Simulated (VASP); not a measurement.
# AlRu (Pm-3m) in VASP: single point with PBE+D3(BJ)

Aim: the single point of AlRu with PBE+D3(BJ).

All numbers are computed with VASP 6.6.1; they aren't measurements. Logs are shortened: lines on timing, memory, paths and dates and some standing lists are left out, and cuts for length are marked.

**1. The cell of the first run**

Symmetry: Pm-3m, No. 221, cubic system. The conventional cell has a = 2.973 Å, b = 2.973 Å, c = 2.973 Å, α = 90.00°, β = 90.00°, γ = 90.00°. Ru (site symmetry m-3m) has 8 Al at 2.57 Å and 6 Ru at 2.97 Å within 3.4 Å. Al (site symmetry m-3m) has 8 Ru at 2.57 Å and 6 Al at 2.97 Å within 3.4 Å.

**2. Single point, PBE+D3(BJ)**

File INCAR:

```
SYSTEM = AlRu
PREC = Accurate
ENCUT = 500
EDIFF = 1E-6
ISMEAR = 0
SIGMA = 0.1
LREAL = .False.
LASPH = .True.
NELM = 120
ALGO = Normal
ISIF = 2
LWAVE = .False.
LCHARG = .True.
GGA = PE
IVDW = 12
LELF = .True.
LVHAR = .True.
NBANDS = 16
GGA_COMPAT = .False.
```

File KPOINTS:

```
regular mesh
0
Gamma
  14 14 14
  0 0 0
```

File POSCAR:

```
AlRu
1.0
    2.9732536396      0.0000000000      0.0000000000
    0.0000000000      2.9732536396      0.0000000000
    0.0000000000      0.0000000000      2.9732536396
Ru Al
1 1
Direct
    0.0000000000      0.0000000000      0.0000000000
    0.5000000000      0.5000000000      0.5000000000
```

Potentials or basis: VASP PAW PBE potentials, release 64 (Ru_pv, Al).

The run is started by

```console
$ cat potpaw_PBE.64/Ru_pv/POTCAR potpaw_PBE.64/Al/POTCAR > POTCAR
$ mpirun -np 1 vasp_std > vasp.out
```

OUTCAR:

```text
SYSTEM = AlRu
   PREC = Accurate
   ENCUT = 500
   EDIFF = 1E-6
   ISMEAR = 0
   LREAL = .False.
   LASPH = .True.
   NELM = 120
   ISIF = 2
   GGA = PE
   IVDW = 12
 IVDW          = 12

 ion  position               nearest neighbor table
   1  0.000  0.000  0.000-   2 2.57   2 2.57   2 2.57   2 2.57   2 2.57   2 2.57   2 2.57   2 2.57

   2  0.500  0.500  0.500-   1 2.57   1 2.57   1 2.57   1 2.57   1 2.57   1 2.57   1 2.57   1 2.57

  LATTYP: Found a simple cubic cell.
 ALAT       =     2.9732536396

  Lattice vectors:

 A1 = (   2.9732536396,   0.0000000000,   0.0000000000)
 A2 = (   0.0000000000,   2.9732536396,   0.0000000000)
 A3 = (   0.0000000000,   0.0000000000,   2.9732536396)

Analysis of symmetry for initial positions (statically):
=====================================================================
 Subroutine PRICEL returns:
 Original cell was already a primitive cell.

 Routine SETGRP: Setting up the symmetry group for a
 simple cubic supercell.

 Subroutine GETGRP returns: Found 48 space group operations
 (whereof 48 operations were pure point group operations)
 out of a pool of 48 trial point group operations.

The static configuration has the point symmetry O_h .

Analysis of symmetry for dynamics (positions and initial velocities):
=====================================================================
 Subroutine PRICEL returns:
 Original cell was already a primitive cell.

 Routine SETGRP: Setting up the symmetry group for a
 simple cubic supercell.

 Subroutine GETGRP returns: Found 48 space group operations
 (whereof 48 operations were pure point group operations)
 out of a pool of 48 trial point group operations.

The dynamic configuration has the point symmetry O_h .

 Subroutine INISYM returns: Found 48 space group operations
 (whereof 48 operations are pure point group operations),
 and found     1 'primitive' translations

----------------------------------------------------------------------------------------

                                     Primitive cell

  volume of cell :      26.2843

  direct lattice vectors                    reciprocal lattice vectors
     2.973253640  0.000000000  0.000000000     0.336331885  0.000000000  0.000000000
     0.000000000  2.973253640  0.000000000     0.000000000  0.336331885  0.000000000
     0.000000000  0.000000000  2.973253640     0.000000000  0.000000000  0.336331885

  length of vectors
     2.973253640  2.973253640  2.973253640     0.336331885  0.336331885  0.336331885

  position of ions in fractional coordinates (direct lattice)
     0.000000000  0.000000000  0.000000000
     0.500000000  0.500000000  0.500000000

  ion indices of the primitive-cell ions
   primitive index   ion index
                 1           1
                 2           2

----------------------------------------------------------------------------------------

 KPOINTS: regular mesh

Automatic generation of k-mesh.
 Grid dimensions read from file:
 generate k-points for:   14   14   14

 Generating k-lattice:

  Cartesian coordinates                     Fractional coordinates (reciprocal lattice)
     0.024023706  0.000000000  0.000000000     0.071428571  0.000000000  0.000000000
     0.000000000  0.024023706  0.000000000     0.000000000  0.071428571  0.000000000
     0.000000000  0.000000000  0.024023706     0.000000000  0.000000000  0.071428571

  Length of vectors
     0.024023706  0.024023706  0.024023706

  Shift w.r.t. Gamma in fractional coordinates (k-lattice)
     0.000000000  0.000000000  0.000000000

 Subroutine IBZKPT returns following result:
 ===========================================

 Found    120 irreducible k-points:

 Following reciprocal coordinates:
            Coordinates               Weight
  0.000000  0.000000  0.000000      1.000000
  0.071429  0.000000  0.000000      6.000000
  0.142857  0.000000  0.000000      6.000000
  0.214286  0.000000  0.000000      6.000000
  0.285714  0.000000  0.000000      6.000000
  0.357143  0.000000  0.000000      6.000000
[... 16 lines left out ...]
  0.285714  0.214286  0.000000     24.000000
  0.357143  0.214286  0.000000     24.000000
 [... further k-points ...]
   k-points           NKPTS =    120   k-points in BZ     NKDIM =    120   number of bands    NBANDS=     16
   number of dos      NEDOS =    301   number of ions     NIONS =      2
   total plane-waves  NPLWV =  13824
   dimension x,y,z NGX =    24 NGY =   24 NGZ =   24
   dimension x,y,z NGXF=    48 NGYF=   48 NGZF=   48
   ions per type =               1   1
   NGX,Y,Z   is equivalent  to a cutoff of  13.42, 13.42, 13.42 a.u.
   NGXF,Y,Z  is equivalent  to a cutoff of  26.84, 26.84, 26.84 a.u.
 SYSTEM =  AlRu
   PREC   = accura    normal or accurate (medium, high low for compatibility)
   ISTART =      0    job   : 0-new  1-cont  2-samecut
   ICHARG =      2    charge: 1-file 2-atom 10-const
   ISPIN  =      1    spin polarized calculation?
   LNONCOLLINEAR =      F non collinear calculations
   LSORBIT =      F    spin-orbit coupling
   LASPH  =      T    aspherical Exc in radial PAW
   ENCUT  =  500.0 eV  36.75 Ry    6.06 a.u.   5.42  5.42  5.42*2*pi/ulx,y,z
   NELM   =    120;   NELMIN=  2; NELMDL= -5     # of ELM steps
   EDIFF  = 0.1E-05   stopping-criterion for ELM
   LREAL  =      F    real-space projection
   EDIFFG = 0.1E-04   stopping-criterion for IOM
   NSW    =      0    number of steps for IOM
   IBRION =     -1    ionic relax: 0-MD 1-quasi-New 2-CG
   NFREE  =      0    steps in history (QN), initial steepest desc. (CG)
   ISIF   =      2    stress and relaxation
   ISYM   =      2    0-nonsym 1-usesym 2-fastsym
   POTIM  = 0.5000    time-step for ionic-motion
   TEBEG  =    0.0;   TEEND  =   0.0 temperature during run
   PSTRESS=    0.0 pullay stress
   NELECT =      17.0000    total number of electrons
   NUPDOWN=      -1.0000    fix difference up-down
   EMIN   =  10.00;   EMAX   =-10.00  energy-range for DOS
   EFERMI =   0.00;   METHOD = LEGACY
   ISMEAR =     0;   SIGMA  =   0.10  broadening in eV -4-tet -1-fermi 0-gaus
   EFERMI_NEDOS =   21; number of points for ismear=-14 and -15
   IALGO  =     38    algorithm
   IMIX   =      4    mixing-type and parameters
     AMIX     =   0.40;   BMIX     =  1.00
     AMIX_MAG =   1.60;   BMIX_MAG =  1.00
  volume/ion in A,a.u.               =      13.14        88.69
  Fermi-wavevector in a.u.,A,eV,Ry     =   1.415769  2.675416 27.271557  2.004403
  Thomas-Fermi vector in A             =   2.537173
   LORBIT       =      0    0 simple, 1 ext, 2 COOP (PROOUT), +10 PAW based schemes
   GGA     = PE    functional components
   LHFCALC =     F    Hartree Fock is set to
   AEXX    =    0.0000 exact exchange contribution
   IVDW    =    12    specifies the selected vdW correction
   LEPSILON=     F    determine dielectric tensor
   LRPA    =     F    only Hartree local field effects (RPA)
 non-spin polarized calculation
 Gauss-broadening in eV      SIGMA  =   0.10
  energy-cutoff  :      500.00
  volume of cell :       26.28
 maximum number of plane-waves:       691
 NGX is ok and might be reduce to    24

 number of electron      16.9999996 magnetization

 Free energy of the ion-electron system (eV)
  ---------------------------------------------------
  ext. energy  EPLUGINS =         0.00000000
  ---------------------------------------------------
  free energy    TOTEN  =       -14.24105243 eV

  energy without entropy =      -14.23162357  energy(sigma->0) =      -14.23633800

 E-fermi :  10.9773     XC(G=0): -12.6610

 val. band max:       10.9691994244   @ k =   0.5000   0.2857   0.1429
 cond. band min:      10.9792884020   @ k =   0.1429   0.0714   0.0714
 fundamental gap:      0.0100889775
 Fermi energy:        10.9772532641

 k-point     1 :       0.0000    0.0000    0.0000
  band No.  band energies     occupation
      1     -30.7904      2.00000
      2     -30.7904      2.00000
      3     -30.7904      2.00000
      4       1.1962      2.00000
      5       7.3143      2.00000
      6       7.3143      2.00000
[... 8 lines left out ...]
     15      23.1024      0.00000
     16      26.4435      0.00000

 k-point     2 :       0.0714    0.0000    0.0000
  band No.  band energies     occupation
      1     -30.8017      2.00000
      2     -30.7895      2.00000
      3     -30.7895      2.00000
      4       1.2960      2.00000
      5       7.3497      2.00000
      6       7.3506      2.00000
[... 8 lines left out ...]
     15      23.1027      0.00000
     16      26.7508      0.00000

 k-point     3 :       0.1429    0.0000    0.0000
  band No.  band energies     occupation
      1     -30.8331      2.00000
      2     -30.7868      2.00000
      3     -30.7868      2.00000
      4       1.5906      2.00000
      5       7.4313      2.00000
      6       7.4515      2.00000
[... 8 lines left out ...]
     15      23.1774      0.00000
     16      27.7170      0.00000

 k-point     4 :       0.2143    0.0000    0.0000
  band No.  band energies     occupation
      1     -30.8783      2.00000
      2     -30.7830      2.00000
      3     -30.7830      2.00000
      4       2.0661      2.00000
      5       7.4677      2.00000
      6       7.6053      2.00000
[... 8 lines left out ...]
     15      23.7393      0.00000
     16      28.3017      0.00000

 k-point     5 :       0.2857    0.0000    0.0000
  band No.  band energies     occupation
      1     -30.9282      2.00000
      2     -30.7787      2.00000
      3     -30.7787      2.00000
      4       2.7013      2.00000
      5       7.3191      2.00000
      6       7.7869      2.00000
[... 8 lines left out ...]
     15      24.1095      0.00000
     16      26.9924      0.00000

 k-point     6 :       0.3571    0.0000    0.0000
  band No.  band energies     occupation
      1     -30.9728      2.00000
      2     -30.7748      2.00000
      3     -30.7748      2.00000
      4       3.4670      2.00000
      5       6.8726      2.00000
      6       7.9620      2.00000
[... 8 lines left out ...]
     15      24.3285      0.00000
     16      25.7180      0.00000

 k-point     7 :       0.4286    0.0000    0.0000
  band No.  band energies     occupation
      1     -31.0035      2.00000
      2     -30.7722      2.00000
      3     -30.7722      2.00000
      4       4.3219      2.00000
      5       6.1570      2.00000
      6       8.0905      2.00000
[... 8 lines left out ...]
     15      24.4211      0.00000
     16      24.5745      0.00000

 k-point     8 :       0.5000    0.0000    0.0000
  band No.  band energies     occupation
      1     -31.0145      2.00000
      2     -30.7713      2.00000
      3     -30.7713      2.00000
      4       5.0519      2.00000
      5       5.4602      2.00000
      6       8.1380      2.00000
[... 8 lines left out ...]
     15      23.9533      0.00000
     16      23.9533      0.00000

 k-point     9 :       0.0714    0.0714    0.0000
  band No.  band energies     occupation
      1     -30.8012      2.00000
      2     -30.8002      2.00000
      3     -30.7885      2.00000
      4       1.3950      2.00000
      5       7.3839      2.00000
      6       7.3898      2.00000
[... 8 lines left out ...]
     15      23.1027      0.00000
     16      27.0314      0.00000
[... 172 lines left out ...]
 k-point    19 :       0.3571    0.1429    0.0000
  band No.  band energies     occupation
      1     -30.9678      2.00000
      2     -30.8161      2.00000
      3     -30.7712      2.00000
      4       3.7634      2.00000
      5       6.9418      2.00000
      6       8.1416      2.00000
[... 8 lines left out ...]
     15      24.2948      0.00000
     16      25.5446      0.00000

 k-point    20 :       0.4286    0.1429    0.0000
  band No.  band energies     occupation
      1     -30.9982      2.00000
      2     -30.8131      2.00000
      3     -30.7685      2.00000
      4       4.5722      2.00000
      5       6.2382      2.00000
      6       8.2949      2.00000
[... 8 lines left out ...]
     15      23.1360      0.00000
     16      24.3999      0.00000

 k-point    21 :       0.5000    0.1429    0.0000
  band No.  band energies     occupation
      1     -31.0091      2.00000
      2     -30.8121      2.00000
      3     -30.7676      2.00000
      4       5.3613      2.00000
      5       5.4768      2.00000
      6       8.3577      2.00000
[... 8 lines left out ...]
     15      23.1037      0.00000
     16      23.4946      0.00000

 k-point    22 :       0.2143    0.2143    0.0000
  band No.  band energies     occupation
      1     -30.8720      2.00000
      2     -30.8669      2.00000
      3     -30.7755      2.00000
      4       2.8606      2.00000
      5       7.6028      2.00000
      6       7.9713      2.00000
[... 8 lines left out ...]
     15      25.7039      0.00000
     16      25.9751      0.00000

 k-point    23 :       0.2857    0.2143    0.0000
  band No.  band energies     occupation
      1     -30.9186      2.00000
      2     -30.8642      2.00000
      3     -30.7712      2.00000
      4       3.4243      2.00000
      5       7.4179      2.00000
      6       8.1767      2.00000
[... 8 lines left out ...]
     15      24.8522      0.00000
     16      26.4526      0.00000

 k-point    24 :       0.3571    0.2143    0.0000
  band No.  band energies     occupation
      1     -30.9624      2.00000
      2     -30.8597      2.00000
      3     -30.7673      2.00000
      4       4.0819      2.00000
      5       6.9801      2.00000
      6       8.3721      2.00000
[... 8 lines left out ...]
     15      23.7176      0.00000
     16      25.4954      0.00000

 [... further k-points ...]

------------------------ aborting loop because EDIFF is reached ----------------------------------------

 Edisp (eV)   -1.04992

 E8    (eV) :    -0.4755

  FORCE on cell =-STRESS in cart. coord.  units (eV):
  Direction    XX          YY          ZZ          XY          YZ          ZX
  --------------------------------------------------------------------------------------
  -------------------------------------------------------------------------------------
  Total       0.00651     0.00651     0.00651     0.00000     0.00000     0.00000
  in kB       0.39694     0.39694     0.39694     0.00000     0.00000     0.00000
  external pressure =        0.40 kB  Pullay stress =        0.00 kB

 VOLUME and BASIS-vectors are now :
 -----------------------------------------------------------------------------
  energy-cutoff  :      500.00
  volume of cell :       26.28
      direct lattice vectors                 reciprocal lattice vectors
     2.973253640  0.000000000  0.000000000     0.336331885  0.000000000  0.000000000
     0.000000000  2.973253640  0.000000000     0.000000000  0.336331885  0.000000000
     0.000000000  0.000000000  2.973253640     0.000000000  0.000000000  0.336331885

 POSITION                                       TOTAL-FORCE (eV/Angst)
 -----------------------------------------------------------------------------------
      0.00000      0.00000      0.00000         0.000000      0.000000      0.000000
      1.48663      1.48663      1.48663         0.000000      0.000000      0.000000
 -----------------------------------------------------------------------------------
    total drift:                                0.000000      0.000000      0.000000

  FREE ENERGIE OF THE ION-ELECTRON SYSTEM (eV)
  ---------------------------------------------------
  free  energy   TOTEN  =       -15.2909707354 eV

  energy  without entropy=      -15.2815418827  energy(sigma->0) =      -15.28625631
```

Run time: 29 s. Hardware: 1 thread of Intel Xeon 8481C, shared host; peak memory 0.18 GiB.

What came out:

- Free energy: -15.2910 eV
- Pressure: 0.0 GPa
- Band gap on the k mesh: zero (an odd number of electrons rules out a gap without spin polarisation)
- Dispersion energy per atom: -0.525 eV

Levels at points of the mesh, in eV from the Fermi level:
| k point | band 6 | band 7 | band 8 | band 9 | band 10 | band 11 | band 12 | band 13 |
| --- | --- | --- | --- | --- | --- | --- | --- | --- |
| (0.00, 0.00, 0.00) | -3.66 | 0.19 | 0.19 | 0.19 | 6.17 | 6.17 | 6.17 | 11.09 |
| (0.50, 0.00, 0.00) | -2.84 | -1.64 | -1.64 | 0.45 | 2.37 | 7.44 | 11.13 | 11.13 |
| (0.50, 0.50, 0.00) | -1.38 | -1.38 | -1.20 | -1.20 | 1.59 | 5.44 | 6.43 | 10.74 |
| (0.50, 0.50, 0.50) | -4.73 | 1.68 | 1.68 | 2.69 | 4.18 | 4.18 | 4.18 | 8.71 |
